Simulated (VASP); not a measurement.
# SrTe (Pm-3m) in VASP: a series of runs

The runs below take SrTe through single point, with PBE.

All numbers are computed with VASP 6.6.1; they aren't measurements. Logs are shortened: lines on timing, memory, paths and dates and some standing lists are left out, and cuts for length are marked.

**1. The cell of the first run**

It takes space group Pm-3m (No. 221, cubic). Conventional cell: a = 4.079 Å, b = 4.079 Å, c = 4.079 Å, α = 90.00°, β = 90.00°, γ = 90.00°. Within 4.6 Å of Sr (site symmetry m-3m) lie 8 Te at 3.53 Å and 6 Sr at 4.08 Å. Within 4.6 Å of Te (site symmetry m-3m) lie 8 Sr at 3.53 Å and 6 Te at 4.08 Å.

**2. Single point, PBE**

File INCAR:

```
PREC     = Accurate       # precision mode
ENCUT    = 500            # plane-wave cutoff, eV
EDIFF    = 1E-6           # SCF threshold, eV
ISMEAR   = 0              # smearing method
SIGMA    = 0.01           # smearing width, eV
LREAL    = F              # projectors in reciprocal space
LASPH    = T              # aspherical terms in the spheres
NELM     = 120            # most SCF steps
ALGO     = Normal         # electronic algorithm
ISIF     = 2              # what is computed and relaxed
LWAVE    = F              # write WAVECAR
LCHARG   = F              # write CHGCAR
GGA      = PE             # functional
NBANDS   = 15             # bands
GGA_COMPAT= F
```

File KPOINTS:

```
Automatic mesh
0
Gamma
  3 3 3
```

File POSCAR:

```
SrTe
1.0
    4.0789690153      0.0000000000      0.0000000000
    0.0000000000      4.0789690153      0.0000000000
    0.0000000000      0.0000000000      4.0789690153
Sr Te
1 1
Direct
    0.0000000000      0.0000000000      0.0000000000
    0.5000000000      0.5000000000      0.5000000000
```

Potentials or basis: VASP PAW PBE potentials, release 64 (Sr_sv, Te).

Launch:

```console
cat potpaw_PBE.64/Sr_sv/POTCAR potpaw_PBE.64/Te/POTCAR > POTCAR
mpirun -np 1 vasp_std > vasp.out
```

OUTCAR:

```text
PREC = Accurate
   ENCUT = 500
   EDIFF = 1E-6
   ISMEAR = 0
   LREAL = F
   LASPH = T
   NELM = 120
   ISIF = 2
   GGA = PE

 ion  position               nearest neighbor table
   1  0.000  0.000  0.000-   2 3.53   2 3.53   2 3.53   2 3.53   2 3.53   2 3.53   2 3.53   2 3.53

   2  0.500  0.500  0.500-   1 3.53   1 3.53   1 3.53   1 3.53   1 3.53   1 3.53   1 3.53   1 3.53

  LATTYP: Found a simple cubic cell.
 ALAT       =     4.0789690153

  Lattice vectors:

 A1 = (   4.0789690153,   0.0000000000,   0.0000000000)
 A2 = (   0.0000000000,   4.0789690153,   0.0000000000)
 A3 = (   0.0000000000,   0.0000000000,   4.0789690153)

Analysis of symmetry for initial positions (statically):
=====================================================================
 Subroutine PRICEL returns:
 Original cell was already a primitive cell.

 Routine SETGRP: Setting up the symmetry group for a
 simple cubic supercell.

 Subroutine GETGRP returns: Found 48 space group operations
 (whereof 48 operations were pure point group operations)
 out of a pool of 48 trial point group operations.

The static configuration has the point symmetry O_h .

Analysis of symmetry for dynamics (positions and initial velocities):
=====================================================================
 Subroutine PRICEL returns:
 Original cell was already a primitive cell.

 Routine SETGRP: Setting up the symmetry group for a
 simple cubic supercell.

 Subroutine GETGRP returns: Found 48 space group operations
 (whereof 48 operations were pure point group operations)
 out of a pool of 48 trial point group operations.

The dynamic configuration has the point symmetry O_h .

 Subroutine INISYM returns: Found 48 space group operations
 (whereof 48 operations are pure point group operations),
 and found     1 'primitive' translations

----------------------------------------------------------------------------------------

                                     Primitive cell

  volume of cell :      67.8658

  direct lattice vectors                    reciprocal lattice vectors
     4.078969015  0.000000000  0.000000000     0.245159989  0.000000000  0.000000000
     0.000000000  4.078969015  0.000000000     0.000000000  0.245159989  0.000000000
     0.000000000  0.000000000  4.078969015     0.000000000  0.000000000  0.245159989

  length of vectors
[... 70 lines left out ...]
   TEBEG  =    0.0;   TEEND  =   0.0 temperature during run
   PSTRESS=    0.0 pullay stress
   NELECT =      16.0000    total number of electrons
   NUPDOWN=      -1.0000    fix difference up-down
   EMIN   =  10.00;   EMAX   =-10.00  energy-range for DOS
   EFERMI =   0.00;   METHOD = LEGACY
   ISMEAR =     0;   SIGMA  =   0.01  broadening in eV -4-tet -1-fermi 0-gaus
   EFERMI_NEDOS =   21; number of points for ismear=-14 and -15
   IALGO  =     38    algorithm
   IMIX   =      4    mixing-type and parameters
     AMIX     =   0.40;   BMIX     =  1.00
     AMIX_MAG =   1.60;   BMIX_MAG =  1.00
  volume/ion in A,a.u.               =      33.93       228.99
  Fermi-wavevector in a.u.,A,eV,Ry     =   1.011341  1.911158 13.916192  1.022811
  Thomas-Fermi vector in A             =   2.144385
   LORBIT       =      0    0 simple, 1 ext, 2 COOP (PROOUT), +10 PAW based schemes
   GGA     = PE    functional components
   LHFCALC =     F    Hartree Fock is set to
   AEXX    =    0.0000 exact exchange contribution
   IVDW    =     0    specifies the selected vdW correction
   LEPSILON=     F    determine dielectric tensor
   LRPA    =     F    only Hartree local field effects (RPA)
 non-spin polarized calculation
 Gauss-broadening in eV      SIGMA  =   0.01
  energy-cutoff  :      500.00
  volume of cell :       67.87
 maximum number of plane-waves:      1743
 NGX is ok and might be reduce to    30
   NGX = 15   NGY = 15   NGZ = 15

 number of electron      16.0000000 magnetization

 Free energy of the ion-electron system (eV)
  ---------------------------------------------------
  ext. energy  EPLUGINS =         0.00000000
  ---------------------------------------------------
  free energy    TOTEN  =        -7.58848124 eV

  energy without entropy =       -7.58848124  energy(sigma->0) =       -7.58848124

 E-fermi :   4.2144     XC(G=0):  -8.9509

 val. band max:        4.1382585927   @ k =   0.3333   0.3333   0.0000
 cond. band min:       5.4860282423   @ k =   0.0000   0.0000   0.0000
 fundamental gap:      1.3477696496
 Fermi energy:         4.2143711067

 k-point     1 :       0.0000    0.0000    0.0000
  band No.  band energies     occupation
      1     -31.4638      2.00000
      2     -13.3918      2.00000
      3     -13.3918      2.00000
      4     -13.3918      2.00000
      5      -6.4358      2.00000
      6       3.8999      2.00000
      7       3.8999      2.00000
      8       3.8999      2.00000
      9       5.4860      0.00000
     10       5.4860      0.00000
     11       6.3352      0.00000
     12       9.1987      0.00000
     13       9.1987      0.00000
     14       9.1987      0.00000
[... 41 lines left out ...]
      2     -13.4977      2.00000
      3     -13.4863      2.00000
      4     -13.4863      2.00000
      5      -5.4156      2.00000
      6       1.7971      2.00000
      7       1.7971      2.00000
      8       2.0409      2.00000
      9       6.9811      0.00000
     10       7.4001      0.00000
     11       7.4001      0.00000
     12      10.0728      0.00000
     13      10.3311      0.00000
     14      10.3311      0.00000
     15      12.2326      0.00000

------------------------ aborting loop because EDIFF is reached ----------------------------------------

  FORCE on cell =-STRESS in cart. coord.  units (eV):
  Direction    XX          YY          ZZ          XY          YZ          ZX
  --------------------------------------------------------------------------------------
  -------------------------------------------------------------------------------------
  Total        0.3820049      0.3820049      0.3820049     -0.0000000      0.0000000     -0.0000000
  in kB        9.0183751      9.0183751      9.0183751     -0.0000000      0.0000000     -0.0000000
  external PRESSURE =       9.0183751 kB  Pullay stress =       0.0000000 kB

 VOLUME and BASIS-vectors are now :
 -----------------------------------------------------------------------------
  energy-cutoff  :      500.00
  volume of cell :       67.87
      direct lattice vectors                 reciprocal lattice vectors
     4.078969015  0.000000000  0.000000000     0.245159989  0.000000000  0.000000000
     0.000000000  4.078969015  0.000000000     0.000000000  0.245159989  0.000000000
     0.000000000  0.000000000  4.078969015     0.000000000  0.000000000  0.245159989

 POSITION                                       TOTAL-FORCE (eV/Angst)
 -----------------------------------------------------------------------------------
      0.00000      0.00000      0.00000         0.000000      0.000000      0.000000
      2.03948      2.03948      2.03948         0.000000      0.000000      0.000000
 -----------------------------------------------------------------------------------
    total drift:                                0.000000     -0.000000     -0.000000

  FREE ENERGIE OF THE ION-ELECTRON SYSTEM (eV)
  ---------------------------------------------------
  free  energy   TOTEN  =        -7.5884812375 eV

  energy  without entropy=       -7.5884812375  energy(sigma->0) =       -7.58848124
```

Wall time 14 s (1 thread of Intel Xeon 8259CL, shared host); peak memory 0.16 GiB.

Results:

* Free energy: -7.5885 eV
* Pressure: 0.9 GPa
* Band gap on the k mesh: 1.35 eV (least direct gap 1.59 eV)

Caveat: the k points lie up to 0.51 Å⁻¹ apart; the structure was generated, so it needn't be the stable form of SrTe; spin-orbit coupling is left out, which moves the levels of the heavy elements; an odd mesh through Γ misses points on the zone boundary, where band edges can lie.

**3. Single point, PBE**

File INCAR:

```
ALGO     = Normal         # electronic algorithm
EDIFF    = 1E-6           # SCF threshold, eV
ENCUT    = 500            # plane-wave cutoff, eV
GGA      = PE             # functional
GGA_COMPAT= False        
ISIF     = 2              # what is computed and relaxed
ISMEAR   = -5             # smearing method
LASPH    = True           # aspherical terms in the spheres
LCHARG   = False          # write CHGCAR
LREAL    = False          # projectors in reciprocal space
LWAVE    = False          # write WAVECAR
NBANDS   = 15             # bands
NELM     = 120            # most SCF steps
PREC     = Accurate       # precision mode
SIGMA    = 0.1            # smearing width, eV
```

File KPOINTS:

```
k-points
0
Gamma
  4 4 4
```

POSCAR is that of step 2.

Potentials or basis: VASP PAW PBE potentials, release 64 (Sr_sv, Te).

Launch:

```console
cat potpaw_PBE.64/Sr_sv/POTCAR potpaw_PBE.64/Te/POTCAR > POTCAR
mpirun -np 1 vasp_std > vasp.out
```

Wall time 22 s (1 thread of Intel Xeon 8259CL, shared host); peak memory 0.17 GiB.

The run converged. Its results:

```
Free energy            : -7.7206 eV
Pressure               : 0.5 GPa
Band gap on the k mesh : 0.43 eV
```

Levels at points of the mesh, in eV from the valence-band top:
| k point | band 5 | band 6 | band 7 | band 8 | band 9 | band 10 | band 11 | band 12 |
| --- | --- | --- | --- | --- | --- | --- | --- | --- |
| (0.00, 0.00, 0.00) | -11.07 | -0.73 | -0.73 | -0.73 | 0.87 | 0.87 | 1.71 | 4.59 |
| (0.50, 0.00, 0.00) | -10.38 | -4.31 | -0.97 | -0.97 | 1.79 | 4.15 | 4.91 | 4.93 |
| (0.50, 0.50, 0.00) | -10.19 | -2.99 | -2.99 | 0.00 | 0.43 | 2.83 | 3.02 | 3.02 |
| (0.50, 0.50, 0.50) | -9.70 | -3.30 | -3.30 | -3.30 | 3.33 | 3.33 | 3.33 | 6.19 |

Caveat: the structure was generated, so it needn't be the stable form of SrTe; semilocal functionals underestimate gaps, and a narrow one can read as zero; spin-orbit coupling is left out, which moves the levels of the heavy elements.
